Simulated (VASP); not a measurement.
# WS2 (l.a) in VASP: single point with LDA

Aim: the single point of WS2 (l.a) with LDA.

All numbers are computed with VASP 6.6.1; they aren't measurements. Logs are shortened: lines on timing, memory, paths and dates and some standing lists are left out, and cuts for length are marked.

**1. The cell of the first run**

The cell holds a slab with vacuum, 3 atoms: a = 3.154 Å, b = 3.154 Å, c = 24.340 Å, α = 90.00°, β = 90.00°, γ = 120.00°.

**2. Single point, LDA**

INCAR reads:

```
  ALGO = Normal
  DIPOL = 0.5 0.5 0.374
  EDIFF = 1E-6
  ENCUT = 400
  GGA_COMPAT = False
  IDIPOL = 3
  ISIF = 2
  ISMEAR = 0
  LASPH = True
  LCHARG = True
  LDIPOL = True
  LELF = True
  LREAL = False
  LVACPOTAV = True
  LVHAR = True
  LWAVE = False
  NBANDS = 20
  NELM = 120
  NELMDL = -8
  PREC = Accurate
  SIGMA = 0.04
```

KPOINTS reads:

```
k-points
0
Gamma
  12 12 1
```

POSCAR reads:

```
WS2
1.0
    3.1535652176      0.0000000000      0.0000000000
   -1.5767826088      2.7310675909      0.0000000000
    0.0000000000      0.0000000000     24.3400000000
S W
2 1
Direct
    0.6666666667      0.3333333333      0.3104824213
    0.6666666667      0.3333333333      0.4379605806
    0.3333333333      0.6666666667      0.3741636159
```

Potentials or basis: VASP PAW LDA potentials, release 64 (S, W_sv).

Command:

```bash
> cat potpaw_LDA.64/S/POTCAR potpaw_LDA.64/W_sv/POTCAR > POTCAR
> mpirun -np 1 vasp_std > vasp.out
```

OUTCAR:

```text
EDIFF = 1E-6
   ENCUT = 400
   ISIF = 2
   ISMEAR = 0
   LASPH = True
   LREAL = False
   NELM = 120
   NELMDL = -8
   PREC = Accurate

 ion  position               nearest neighbor table
   1  0.667  0.333  0.310-   3 2.39   3 2.39   3 2.39
   2  0.667  0.333  0.438-   3 2.39   3 2.39   3 2.39
   3  0.333  0.667  0.374-   1 2.39   1 2.39   1 2.39   2 2.39   2 2.39   2 2.39

  LATTYP: Found a hexagonal cell.
 ALAT       =     3.1535652176
 C/A-ratio  =     7.7182484967

  Lattice vectors:

 A1 = (   3.1535652176,   0.0000000000,   0.0000000000)
 A2 = (  -1.5767826088,   2.7310675909,   0.0000000000)
 A3 = (   0.0000000000,   0.0000000000,  24.3400000000)

Analysis of symmetry for initial positions (statically):
=====================================================================
 Subroutine PRICEL returns:
 Original cell was already a primitive cell.

 Routine SETGRP: Setting up the symmetry group for a
 hexagonal supercell.

 Subroutine GETGRP returns: Found  6 space group operations
 (whereof  6 operations were pure point group operations)
 out of a pool of 24 trial point group operations.

The static configuration has the point symmetry C_3v.

Analysis of symmetry for dynamics (positions and initial velocities):
=====================================================================
 Subroutine PRICEL returns:
 Original cell was already a primitive cell.

 Routine SETGRP: Setting up the symmetry group for a
 hexagonal supercell.

 Subroutine GETGRP returns: Found  6 space group operations
 (whereof  6 operations were pure point group operations)
 out of a pool of 24 trial point group operations.

The dynamic configuration has the point symmetry C_3v.

 Subroutine INISYM returns: Found  6 space group operations
 (whereof  6 operations are pure point group operations),
 and found     1 'primitive' translations

----------------------------------------------------------------------------------------

                                     Primitive cell

  volume of cell :     209.6307

  direct lattice vectors                    reciprocal lattice vectors
     3.153565218  0.000000000  0.000000000     0.317101417  0.183078589  0.000000000
    -1.576782609  2.731067591  0.000000000     0.000000000  0.366157177  0.000000000
     0.000000000  0.000000000 24.340000000     0.000000000  0.000000000  0.041084634

  length of vectors
     3.153565218  3.153565218 24.340000000     0.366157177  0.366157177  0.041084634

  position of ions in fractional coordinates (direct lattice)
     0.666666667  0.333333333  0.310482421
     0.666666667  0.333333333  0.437960581
     0.333333333  0.666666667  0.374163616

  ion indices of the primitive-cell ions
   primitive index   ion index
                 1           1
                 2           2
                 3           3

----------------------------------------------------------------------------------------

 KPOINTS: k-points

Automatic generation of k-mesh.
 Grid dimensions read from file:
 generate k-points for:   12   12    1

 Generating k-lattice:

  Cartesian coordinates                     Fractional coordinates (reciprocal lattice)
     0.026425118  0.015256549  0.000000000     0.083333333  0.000000000  0.000000000
     0.000000000  0.030513098  0.000000000     0.000000000  0.083333333  0.000000000
     0.000000000  0.000000000  0.041084634     0.000000000  0.000000000  1.000000000

  Length of vectors
     0.030513098  0.030513098  0.041084634

  Shift w.r.t. Gamma in fractional coordinates (k-lattice)
     0.000000000  0.000000000  0.000000000

 Subroutine IBZKPT returns following result:
 ===========================================

 Found     19 irreducible k-points:

 Following reciprocal coordinates:
            Coordinates               Weight
  0.000000  0.000000  0.000000      1.000000
  0.083333  0.000000  0.000000      6.000000
  0.166667  0.000000  0.000000      6.000000
  0.250000  0.000000  0.000000      6.000000
  0.333333  0.000000  0.000000      6.000000
  0.416667  0.000000  0.000000      6.000000
[... 11 lines left out ...]
  0.333333  0.250000  0.000000     12.000000
  0.333333  0.333333  0.000000      2.000000
   k-points           NKPTS =     19   k-points in BZ     NKDIM =     19   number of bands    NBANDS=     20
   number of dos      NEDOS =    301   number of ions     NIONS =      3
   total plane-waves  NPLWV =  92160
   dimension x,y,z NGX =    24 NGY =   24 NGZ =  160
   dimension x,y,z NGXF=    48 NGYF=   48 NGZF=  320
   ions per type =               2   1
   NGX,Y,Z   is equivalent  to a cutoff of  12.65, 12.65, 10.93 a.u.
   NGXF,Y,Z  is equivalent  to a cutoff of  25.30, 25.30, 21.86 a.u.
 SYSTEM =  unknown system
   PREC   = accura    normal or accurate (medium, high low for compatibility)
   ISTART =      0    job   : 0-new  1-cont  2-samecut
   ICHARG =      2    charge: 1-file 2-atom 10-const
   ISPIN  =      1    spin polarized calculation?
   LNONCOLLINEAR =      F non collinear calculations
   LSORBIT =      F    spin-orbit coupling
   LASPH  =      T    aspherical Exc in radial PAW
   ENCUT  =  400.0 eV  29.40 Ry    5.42 a.u.   5.14  5.14 39.69*2*pi/ulx,y,z
   NELM   =    120;   NELMIN=  2; NELMDL= -8     # of ELM steps
   EDIFF  = 0.1E-05   stopping-criterion for ELM
   LREAL  =      F    real-space projection
   EDIFFG = 0.1E-04   stopping-criterion for IOM
   NSW    =      0    number of steps for IOM
   IBRION =     -1    ionic relax: 0-MD 1-quasi-New 2-CG
   NFREE  =      0    steps in history (QN), initial steepest desc. (CG)
   ISIF   =      2    stress and relaxation
   ISYM   =      2    0-nonsym 1-usesym 2-fastsym
   POTIM  = 0.5000    time-step for ionic-motion
   TEBEG  =    0.0;   TEEND  =   0.0 temperature during run
   PSTRESS=    0.0 pullay stress
   NELECT =      26.0000    total number of electrons
   NUPDOWN=      -1.0000    fix difference up-down
   EMIN   =  10.00;   EMAX   =-10.00  energy-range for DOS
   EFERMI =   0.00;   METHOD = LEGACY
   ISMEAR =     0;   SIGMA  =   0.04  broadening in eV -4-tet -1-fermi 0-gaus
   EFERMI_NEDOS =   21; number of points for ismear=-14 and -15
   IALGO  =     38    algorithm
   IMIX   =      4    mixing-type and parameters
     AMIX     =   0.40;   BMIX     =  1.00
     AMIX_MAG =   1.60;   BMIX_MAG =  1.00
  volume/ion in A,a.u.               =      69.88       471.55
  Fermi-wavevector in a.u.,A,eV,Ry     =   0.816421  1.542813  9.068878  0.666544
  Thomas-Fermi vector in A             =   1.926687
   LORBIT       =      0    0 simple, 1 ext, 2 COOP (PROOUT), +10 PAW based schemes
   GGA     = CA    functional components
   LHFCALC =     F    Hartree Fock is set to
   AEXX    =    0.0000 exact exchange contribution
   IVDW    =     0    specifies the selected vdW correction
   LEPSILON=     F    determine dielectric tensor
   LRPA    =     F    only Hartree local field effects (RPA)
 non-spin polarized calculation
 Gauss-broadening in eV      SIGMA  =   0.04
  energy-cutoff  :      400.00
  volume of cell :      209.63
 maximum number of plane-waves:      3833
 NGX is ok and might be reduce to    24
   NGX = 11   NGY = 11   NGZ = 79

 dipolmoment           0.000000      0.000000      0.000007 electrons x Angstroem

 number of electron      25.9999997 magnetization

 dipolmoment           0.000000      0.000000     -0.000087 electrons x Angstroem

 Free energy of the ion-electron system (eV)
  ---------------------------------------------------
  ext. energy  EPLUGINS =         0.00000000
  ---------------------------------------------------
  free energy    TOTEN  =       -26.14519779 eV

  energy without entropy =      -26.14519779  energy(sigma->0) =      -26.14519779

 E-fermi :  -2.6029     XC(G=0):  -3.2682

 val. band max:       -2.7678443923   @ k =   0.3333   0.3333   0.0000
 cond. band min:      -0.8981043442   @ k =   0.3333   0.3333   0.0000
 fundamental gap:      1.8697400481
 Fermi energy:        -2.6028683689

 k-point     1 :       0.0000    0.0000    0.0000
  band No.  band energies     occupation
      1     -76.2378      2.00000
      2     -40.7778      2.00000
      3     -40.5889      2.00000
      4     -40.5889      2.00000
      5     -17.5750      2.00000
      6     -15.8281      2.00000
[... 12 lines left out ...]
     19       2.8348      0.00000
     20       3.0270      0.00000

 k-point     2 :       0.0833    0.0000    0.0000
  band No.  band energies     occupation
      1     -76.2365      2.00000
      2     -40.7731      2.00000
      3     -40.6150      2.00000
      4     -40.5949      2.00000
      5     -17.4543      2.00000
      6     -15.7863      2.00000
[... 12 lines left out ...]
     19       2.9739      0.00000
     20       3.3404      0.00000

 k-point     3 :       0.1667    0.0000    0.0000
  band No.  band energies     occupation
      1     -76.2328      2.00000
      2     -40.7602      2.00000
      3     -40.6857      2.00000
      4     -40.6113      2.00000
      5     -17.1106      2.00000
      6     -15.6675      2.00000
[... 12 lines left out ...]
     19       3.3747      0.00000
     20       3.9055      0.00000

 k-point     4 :       0.2500    0.0000    0.0000
  band No.  band energies     occupation
      1     -76.2278      2.00000
      2     -40.7809      2.00000
      3     -40.7425      2.00000
      4     -40.6337      2.00000
      5     -16.5998      2.00000
      6     -15.4931      2.00000
[... 314 lines left out ...]
 k-point    18 :       0.3333    0.2500    0.0000
  band No.  band energies     occupation
      1     -76.2160      2.00000
      2     -40.9019      2.00000
      3     -40.7880      2.00000
      4     -40.7004      2.00000
      5     -15.0880      2.00000
      6     -14.9549      2.00000
[... 12 lines left out ...]
     19       5.1022      0.00000
     20       6.3694      0.00000

 k-point    19 :       0.3333    0.3333    0.0000
  band No.  band energies     occupation
      1     -76.2153      2.00000
      2     -40.8723      2.00000
      3     -40.8335      2.00000
      4     -40.6980      2.00000
      5     -14.9885      2.00000
      6     -14.9108      2.00000
[... 12 lines left out ...]
     19       4.4143      0.00000
     20       6.5368      0.00000

------------------------ aborting loop because EDIFF is reached ----------------------------------------

  FORCE on cell =-STRESS in cart. coord.  units (eV):
  Direction    XX          YY          ZZ          XY          YZ          ZX
  --------------------------------------------------------------------------------------
  -------------------------------------------------------------------------------------
  Total       -0.7950159     -0.7950159      0.0417888      0.0000000      0.0000000      0.0000000
  in kB       -6.0761931     -6.0761931      0.3193857      0.0000000      0.0000000      0.0000000
  external PRESSURE =      -3.9443335 kB  Pullay stress =       0.0000000 kB

 VOLUME and BASIS-vectors are now :
 -----------------------------------------------------------------------------
  energy-cutoff  :      400.00
  volume of cell :      209.63
      direct lattice vectors                 reciprocal lattice vectors
     3.153565218  0.000000000  0.000000000     0.317101417  0.183078589  0.000000000
    -1.576782609  2.731067591  0.000000000     0.000000000  0.366157177  0.000000000
     0.000000000  0.000000000 24.340000000     0.000000000  0.000000000  0.041084634

 POSITION                                       TOTAL-FORCE (eV/Angst)
 -----------------------------------------------------------------------------------
      1.57678      0.91036      7.55714         0.000000     -0.000000     -0.045754
      1.57678      0.91036     10.65996        -0.000000      0.000000     -0.001587
     -0.00000      1.82071      9.10714        -0.000000      0.000000      0.047342
 -----------------------------------------------------------------------------------
    total drift:                               -0.000000      0.000000     -0.000350

  FREE ENERGIE OF THE ION-ELECTRON SYSTEM (eV)
  ---------------------------------------------------
  free  energy   TOTEN  =       -26.1451977897 eV

  energy  without entropy=      -26.1451977897  energy(sigma->0) =      -26.14519779

 vacuum level on the upper side and lower side of the slab         3.206         3.207
```

It took 3.5 min on 1 thread of AMD EPYC 7R13, shared host; peak memory 0.22 GiB.

Results:

```
Free energy            : -26.1452 eV
Largest force          : 0.047 eV/Å
Band gap on the k mesh : 1.87 eV, direct
```

Forces on the atoms (eV/Å):
```
S    0.000  0.000 -0.046
S    0.000  0.000 -0.002
W    0.000  0.000  0.047
```

Caveat: spin-orbit coupling is left out, which moves the levels of the heavy elements.
